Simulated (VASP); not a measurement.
# SnO in VASP: single point with PBE+D3(BJ)

Aim: the single point of SnO with PBE+D3(BJ).

Program: VASP 6.6.1. These are calculated values, not measurements. Logs are shortened: lines on timing, memory, paths and dates and some standing lists are left out, and cuts for length are marked.

## (1) The cell of the first run

The cell holds a slab with vacuum, 8 atoms: a = 3.820 Å, b = 3.820 Å, c = 22.226 Å, α = 90.00°, β = 90.00°, γ = 90.00°.

## (2) Single point, PBE+D3(BJ) (layers slid over each other, then relaxed in part)

Contents of INCAR:

```
SYSTEM = SnO
PREC     = Accurate       ! precision mode
ENCUT    = 520            ! plane-wave cutoff, eV
EDIFF    = 1E-6           ! SCF threshold, eV
ISMEAR   = 0              ! smearing method
SIGMA    = 0.05           ! smearing width, eV
LREAL    = .FALSE.        ! projectors in reciprocal space
LASPH    = .TRUE.         ! aspherical terms in the spheres
NELM     = 120            ! most SCF steps
ALGO     = Normal         ! electronic algorithm
ISIF     = 2              ! what is computed and relaxed
LWAVE    = .FALSE.        ! write WAVECAR
LCHARG   = .FALSE.        ! write CHGCAR
LDIPOL   = .TRUE.       
IDIPOL   = 3            
DIPOL    = 0.5 0.5 0.377
GGA      = PE             ! functional
IVDW     = 12             ! dispersion correction
NBANDS   = 50             ! bands
GGA_COMPAT= .FALSE.      
NELMDL   = -8
```

Contents of KPOINTS:

```
regular mesh
0
G
  7 7 1
  0 0 0
```

Contents of POSCAR:

```
SnO
1.0
    3.8201713480      0.0000000000      0.0000000000
    0.0000000000      3.8201713480      0.0000000000
    0.0000000000      0.0000000000     22.2260704682
Sn O
4 4
Direct
    0.5000000000      0.0000000000      0.2024649389
    0.0000000000      0.5000000000      0.3083368539
    0.3333333333      0.8333333333      0.4451795072
    0.8333333333      0.3333333333      0.5510520776
    0.0000000000      0.0000000000      0.2554875389
    0.5000000000      0.5000000000      0.2554875389
    0.8333333333      0.8333333333      0.4980289798
    0.3333333333      0.3333333333      0.4980289798
```

Potentials or basis: VASP PAW PBE potentials, release 64 (Sn_d, O).

Launch:

```sh
cat potpaw_PBE.64/Sn_d/POTCAR potpaw_PBE.64/O/POTCAR > POTCAR
mpirun -np 1 vasp_std > vasp.out
```

OUTCAR:

```text
SYSTEM = SnO
   PREC = Accurate
   ENCUT = 520
   EDIFF = 1E-6
   ISMEAR = 0
   LREAL = .FALSE.
   LASPH = .TRUE.
   NELM = 120
   ISIF = 2
   GGA = PE
   IVDW = 12
   NELMDL = -8
 IVDW          = 12

 ion  position               nearest neighbor table
   1  0.500  0.000  0.202-   5 2.24   6 2.24   6 2.24   5 2.24   2 3.58   2 3.58   2 3.58   2 3.58

   2  0.000  0.500  0.308-   5 2.24   6 2.24   5 2.24   6 2.24   3 3.53   1 3.58   1 3.58   1 3.58
                             1 3.58
   3  0.333  0.833  0.445-   7 2.24   8 2.24   8 2.24   7 2.24   2 3.53   4 3.58   4 3.58   4 3.58
                             4 3.58
   4  0.833  0.333  0.551-   7 2.24   8 2.24   7 2.24   8 2.24   3 3.58   3 3.58   3 3.58   3 3.58

   5  0.000  0.000  0.255-   2 2.24   2 2.24   1 2.24   1 2.24
   6  0.500  0.500  0.255-   2 2.24   2 2.24   1 2.24   1 2.24
   7  0.833  0.833  0.498-   3 2.24   3 2.24   4 2.24   4 2.24
   8  0.333  0.333  0.498-   3 2.24   3 2.24   4 2.24   4 2.24

  LATTYP: Found a simple tetragonal cell.
 ALAT       =     3.8201713480
 C/A-ratio  =     5.8180820815

  Lattice vectors:

 A1 = (   3.8201713480,   0.0000000000,   0.0000000000)
 A2 = (   0.0000000000,   3.8201713480,   0.0000000000)
 A3 = (   0.0000000000,   0.0000000000,  22.2260704682)

Analysis of symmetry for initial positions (statically):
=====================================================================
 Subroutine PRICEL returns:
 Original cell was already a primitive cell.

 Routine SETGRP: Setting up the symmetry group for a
 simple tetragonal supercell.

 Subroutine GETGRP returns: Found  4 space group operations
 (whereof  1 operations were pure point group operations)
 out of a pool of 16 trial point group operations.

The static configuration has the point symmetry C_1 .
 The point group associated with its full space group is C_2h.

Analysis of symmetry for dynamics (positions and initial velocities):
=====================================================================
 Subroutine PRICEL returns:
 Original cell was already a primitive cell.

 Routine SETGRP: Setting up the symmetry group for a
 simple tetragonal supercell.

 Subroutine GETGRP returns: Found  4 space group operations
 (whereof  1 operations were pure point group operations)
 out of a pool of 16 trial point group operations.

The dynamic configuration has the point symmetry C_1 .
 The point group associated with its full space group is C_2h.

 Subroutine INISYM returns: Found  4 space group operations
 (whereof  1 operations are pure point group operations),
 and found     1 'primitive' translations

----------------------------------------------------------------------------------------

                                     Primitive cell

  volume of cell :     324.3608

  direct lattice vectors                    reciprocal lattice vectors
     3.820171348  0.000000000  0.000000000     0.261768363  0.000000000  0.000000000
     0.000000000  3.820171348  0.000000000     0.000000000  0.261768363  0.000000000
     0.000000000  0.000000000 22.226070468     0.000000000  0.000000000  0.044992209

  length of vectors
     3.820171348  3.820171348 22.226070468     0.261768363  0.261768363  0.044992209

  position of ions in fractional coordinates (direct lattice)
     0.500000000  0.000000000  0.202464939
     0.000000000  0.500000000  0.308336854
     0.333333333  0.833333333  0.445179507
     0.833333333  0.333333333  0.551052078
     0.000000000  0.000000000  0.255487539
     0.500000000  0.500000000  0.255487539
     0.833333333  0.833333333  0.498028980
     0.333333333  0.333333333  0.498028980

  ion indices of the primitive-cell ions
   primitive index   ion index
                 1           1
                 2           2
                 3           3
                 4           4
                 5           5
                 6           6
                 7           7
                 8           8

----------------------------------------------------------------------------------------

 KPOINTS: regular mesh

Automatic generation of k-mesh.
 Grid dimensions read from file:
 generate k-points for:    7    7    1

 Generating k-lattice:

  Cartesian coordinates                     Fractional coordinates (reciprocal lattice)
     0.037395480  0.000000000  0.000000000     0.142857143  0.000000000  0.000000000
     0.000000000  0.037395480  0.000000000     0.000000000  0.142857143  0.000000000
     0.000000000  0.000000000  0.044992209     0.000000000  0.000000000  1.000000000

  Length of vectors
     0.037395480  0.037395480  0.044992209

  Shift w.r.t. Gamma in fractional coordinates (k-lattice)
     0.000000000  0.000000000  0.000000000

 Subroutine IBZKPT returns following result:
 ===========================================

 Found     16 irreducible k-points:

 Following reciprocal coordinates:
            Coordinates               Weight
  0.000000  0.000000  0.000000      1.000000
  0.142857  0.000000  0.000000      4.000000
  0.285714  0.000000  0.000000      4.000000
  0.428571  0.000000  0.000000      4.000000
  0.142857  0.142857  0.000000      2.000000
 -0.142857  0.142857  0.000000      2.000000
[... 8 lines left out ...]
  0.428571  0.428571  0.000000      2.000000
 -0.428571  0.428571  0.000000      2.000000
   k-points           NKPTS =     16   k-points in BZ     NKDIM =     16   number of bands    NBANDS=     50
   number of dos      NEDOS =    301   number of ions     NIONS =      8
   total plane-waves  NPLWV = 131712
   dimension x,y,z NGX =    28 NGY =   28 NGZ =  168
   dimension x,y,z NGXF=    56 NGYF=   56 NGZF=  336
   ions per type =               4   4
   NGX,Y,Z   is equivalent  to a cutoff of  12.19, 12.19, 12.57 a.u.
   NGXF,Y,Z  is equivalent  to a cutoff of  24.37, 24.37, 25.13 a.u.
 SYSTEM =  SnO
   PREC   = accura    normal or accurate (medium, high low for compatibility)
   ISTART =      0    job   : 0-new  1-cont  2-samecut
   ICHARG =      2    charge: 1-file 2-atom 10-const
   ISPIN  =      1    spin polarized calculation?
   LNONCOLLINEAR =      F non collinear calculations
   LSORBIT =      F    spin-orbit coupling
   LASPH  =      T    aspherical Exc in radial PAW
   ENCUT  =  520.0 eV  38.22 Ry    6.18 a.u.   7.10  7.10 41.33*2*pi/ulx,y,z
   NELM   =    120;   NELMIN=  2; NELMDL= -8     # of ELM steps
   EDIFF  = 0.1E-05   stopping-criterion for ELM
   LREAL  =      F    real-space projection
   EDIFFG = 0.1E-04   stopping-criterion for IOM
   NSW    =      0    number of steps for IOM
   IBRION =     -1    ionic relax: 0-MD 1-quasi-New 2-CG
   NFREE  =      0    steps in history (QN), initial steepest desc. (CG)
   ISIF   =      2    stress and relaxation
   ISYM   =      2    0-nonsym 1-usesym 2-fastsym
   POTIM  = 0.5000    time-step for ionic-motion
   TEBEG  =    0.0;   TEEND  =   0.0 temperature during run
   PSTRESS=    0.0 pullay stress
   NELECT =      80.0000    total number of electrons
   NUPDOWN=      -1.0000    fix difference up-down
   EMIN   =  10.00;   EMAX   =-10.00  energy-range for DOS
   EFERMI =   0.00;   METHOD = LEGACY
   ISMEAR =     0;   SIGMA  =   0.05  broadening in eV -4-tet -1-fermi 0-gaus
   EFERMI_NEDOS =   21; number of points for ismear=-14 and -15
   IALGO  =     38    algorithm
   IMIX   =      4    mixing-type and parameters
     AMIX     =   0.40;   BMIX     =  1.00
     AMIX_MAG =   1.60;   BMIX_MAG =  1.00
  volume/ion in A,a.u.               =      40.55       273.61
  Fermi-wavevector in a.u.,A,eV,Ry     =   1.026665  1.940115 14.341095  1.054041
  Thomas-Fermi vector in A             =   2.160570
   LORBIT       =      0    0 simple, 1 ext, 2 COOP (PROOUT), +10 PAW based schemes
   GGA     = PE    functional components
   LHFCALC =     F    Hartree Fock is set to
   AEXX    =    0.0000 exact exchange contribution
   IVDW    =    12    specifies the selected vdW correction
   LEPSILON=     F    determine dielectric tensor
   LRPA    =     F    only Hartree local field effects (RPA)
 non-spin polarized calculation
 Gauss-broadening in eV      SIGMA  =   0.05
  energy-cutoff  :      520.00
  volume of cell :      324.36
 maximum number of plane-waves:      8769
   NGX = 15   NGY = 15   NGZ = 83

 dipolmoment           0.000000      0.000000     -0.000031 electrons x Angstroem

 number of electron      79.9999993 magnetization

 dipolmoment           0.000000      0.000000      0.000217 electrons x Angstroem

 Free energy of the ion-electron system (eV)
  ---------------------------------------------------
  ext. energy  EPLUGINS =         0.00000000
  ---------------------------------------------------
  free energy    TOTEN  =       -45.14878116 eV

  energy without entropy =      -45.14878116  energy(sigma->0) =      -45.14878116

 E-fermi :   0.4671     XC(G=0):  -5.1724

 val. band max:        0.2149893285   @ k =  -0.1429   0.1429   0.0000
 cond. band min:       1.8345049564   @ k =  -0.4286   0.4286   0.0000
 fundamental gap:      1.6195156279
 Fermi energy:         0.4671210230

 k-point     1 :       0.0000    0.0000    0.0000
  band No.  band energies     occupation
      1     -21.0879      2.00000
      2     -21.0856      2.00000
      3     -20.7208      2.00000
      4     -20.7175      2.00000
      5     -20.6939      2.00000
      6     -20.6852      2.00000
[... 42 lines left out ...]
     49       5.2182      0.00000
     50       5.3813      0.00000

 k-point     2 :       0.1429    0.0000    0.0000
  band No.  band energies     occupation
      1     -21.0791      2.00000
      2     -21.0764      2.00000
      3     -20.7226      2.00000
      4     -20.7190      2.00000
      5     -20.6945      2.00000
      6     -20.6864      2.00000
[... 734 lines left out ...]
 k-point    16 :      -0.4286    0.4286    0.0000
  band No.  band energies     occupation
      1     -21.0318      2.00000
      2     -21.0228      2.00000
      3     -21.0173      2.00000
      4     -21.0107      2.00000
      5     -20.6880      2.00000
      6     -20.6859      2.00000
[... 42 lines left out ...]
     49       5.8395      0.00000
     50       6.5743      0.00000

------------------------ aborting loop because EDIFF is reached ----------------------------------------

 vacuum level on the upper side and lower side of the slab       (xc-potential included)        -0.170        -0.175

 Edisp (eV)   -1.36889

 E8    (eV) :    -0.6072

  FORCE on cell =-STRESS in cart. coord.  units (eV):
  Direction    XX          YY          ZZ          XY          YZ          ZX
  --------------------------------------------------------------------------------------
  -------------------------------------------------------------------------------------
  Total       0.68001     0.68001     0.28139     0.22264     1.02240     1.02240
  in kB       3.35891     3.35891     1.38991     1.09972     5.05015     5.05014
  external pressure =        2.70 kB  Pullay stress =        0.00 kB

 VOLUME and BASIS-vectors are now :
 -----------------------------------------------------------------------------
  energy-cutoff  :      520.00
  volume of cell :      324.36
      direct lattice vectors                 reciprocal lattice vectors
     3.820171348  0.000000000  0.000000000     0.261768363  0.000000000  0.000000000
     0.000000000  3.820171348  0.000000000     0.000000000  0.261768363  0.000000000
     0.000000000  0.000000000 22.226070468     0.000000000  0.000000000  0.044992209

 POSITION                                       TOTAL-FORCE (eV/Angst)
 -----------------------------------------------------------------------------------
      1.91009      0.00000      4.50000        -0.019649     -0.019649     -0.096416
      0.00000      1.91009      6.85312        -0.138615     -0.138615      0.094713
      1.27339      3.18348      9.89459         0.138615      0.138615     -0.094713
      3.18348      1.27339     12.24772         0.019649      0.019649      0.096416
      0.00000      0.00000      5.67848         0.039995     -0.122786      0.002220
      1.91009      1.91009      5.67848        -0.122786      0.039995      0.002220
      3.18348      3.18348     11.06923         0.122786     -0.039995     -0.002220
      1.27339      1.27339     11.06923        -0.039995      0.122786     -0.002220
 -----------------------------------------------------------------------------------
    total drift:                               -0.000154     -0.000154      0.058693

  FREE ENERGIE OF THE ION-ELECTRON SYSTEM (eV)
  ---------------------------------------------------
  free  energy   TOTEN  =       -46.5176753192 eV

  energy  without entropy=      -46.5176753192  energy(sigma->0) =      -46.51767532

 vacuum level on the upper side and lower side of the slab         4.777         4.772
```

Wall time 7.1 min (1 thread of Oxide Virtual Turin-like, shared host); peak memory 0.43 GiB.

What came out:

- Free energy: -46.5177 eV
- Largest force: 0.218 eV/Å
- Band gap on the k mesh: 1.62 eV (least direct gap 2.34 eV)
- Dispersion energy per atom: -0.171 eV

Forces in eV/Å, atoms in the order of the input:
```
Sn  -0.020 -0.020 -0.096
Sn  -0.139 -0.139  0.095
Sn   0.139  0.139 -0.095
Sn   0.020  0.020  0.096
O    0.040 -0.123  0.002
O   -0.123  0.040  0.002
O    0.123 -0.040 -0.002
O   -0.040  0.123 -0.002
```

Caveat: the cell differs from its parent crystal (layers slid over each other, then relaxed in part); spin-orbit coupling is left out, which moves the levels of the heavy elements.
